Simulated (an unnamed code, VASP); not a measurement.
## Two plane-wave programs on BeS

```
Be S
1.0
     0.00000    2.15443    2.15443
     2.15443    0.00000    2.15443
     2.15443    2.15443    0.00000
Be S
1 1
Cartesian
  0.0000 0.0000 0.0000
  2.1544 2.1544 2.1544
```

Alike in both runs: task relaxation of cell and atoms; functional PBE; k mesh 16 × 16 × 16; occupations fermi-dirac, width 0.08 eV; no spin polarisation.

|  | VASP | unnamed code |
| --- | --- | --- |
| version | VASP 6.6.1 | unnamed code |
| potentials or method | VASP PAW PBE potentials, release 64 (Be, S) | PAW with the unnamed code's default frozen-core files, scalar-relativistic |
| plane-wave cutoff (eV) | 600 | 420 |
| valence electrons in the cell | 8 | 8 |

|  | VASP | unnamed code | unnamed code less VASP |
| --- | --- | --- | --- |
| relaxed volume (Å³/atom) | 12.39 | 12.40 | +0.013 |
| relaxed cell length with the largest relative difference (Å) | 3.272 | 3.273 | +0.0011 |

Noted on VASP's run: the volume moved by over 15 %.

Cost of the runs:

|  | VASP | unnamed code |
| --- | --- | --- |
| wall time | not given | 13 s |
| run on | 1 core | 1 thread |
| processor | AMD EPYC 9R45 (Zen 5) | Intel Xeon Platinum 8259CL (Skylake/Cascade Lake) |
| launch command | `mpirun -np 1 vasp_std > vasp.out` | `dft run input.yaml --threads 1 --pin off --max-ram 3584MiB --backend cpu --events-out ev --progress --plain --runs-dir out` |

Each time is that of a single run on a host shared with other jobs, which can slow it. The unnamed code's time covers its whole relaxation, of 8 steps. The unnamed code was a development build. These times show the scale of the cost.
